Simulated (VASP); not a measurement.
Write the native input for VASP 6.6.1 that does the following.

- Task: single point
- Functional: PBE
- Potentials or basis: VASP PAW PBE potentials, release 64 (Mn_pv, Sb)
- Cutoff: 520 eV
- k mesh: 12 × 12 × 8
- Occupations: gaussian, width 0.05 eV
- Spin: no spin polarisation
- Dipole correction: no
- Further INCAR settings: ALGO = Fast; EDIFF = 1e-06; NBANDS = 26

The structure of MnSb lies in POSCAR:

```
MnSb
1.0
    4.0896826256      0.0000000000      0.0000000000
   -2.0448413128      3.5417690472      0.0000000000
    0.0000000000      0.0000000000      4.7750232203
Mn Sb
2 2
Direct
    0.0000000000      0.0000000000      0.0000000000
    0.0000000000      0.0000000000      0.5000000000
    0.3333333333      0.6666666667      0.2500000000
    0.6666666667      0.3333333333      0.7500000000
```

The input as run:

INCAR

```
ALGO = Fast ; EDIFF = 1E-6
ENCUT = 520 ; GGA = PE
ISIF = 2 ; ISMEAR = 0
LASPH = T ; LCHARG = F
LREAL = F ; LWAVE = F
NBANDS = 26 ; NELM = 80
PREC = Accurate ; SIGMA = 0.05
```

KPOINTS

```
k-points
0
Gamma
  12 12 8
```

Potentials or basis: VASP PAW PBE potentials, release 64 (Mn_pv, Sb).

Command:

```bash
$ cat potpaw_PBE.64/Mn_pv/POTCAR potpaw_PBE.64/Sb/POTCAR > POTCAR
$ mpirun -np 1 vasp_std > vasp.out
```

Results of the run:

```yaml
Pressure: 2.8 GPa
Band_gap_on_the_k_mesh: zero (bands 18 and 19 overlap by 1.00 eV)
```

Caveat: spin-orbit coupling is left out, which moves the levels of the heavy elements; the run has no spin polarisation.

Run time: 3.4 min on 1 thread of Oxide Virtual Turin-like Processor, with other jobs on the host, peak memory 0.25 GiB.
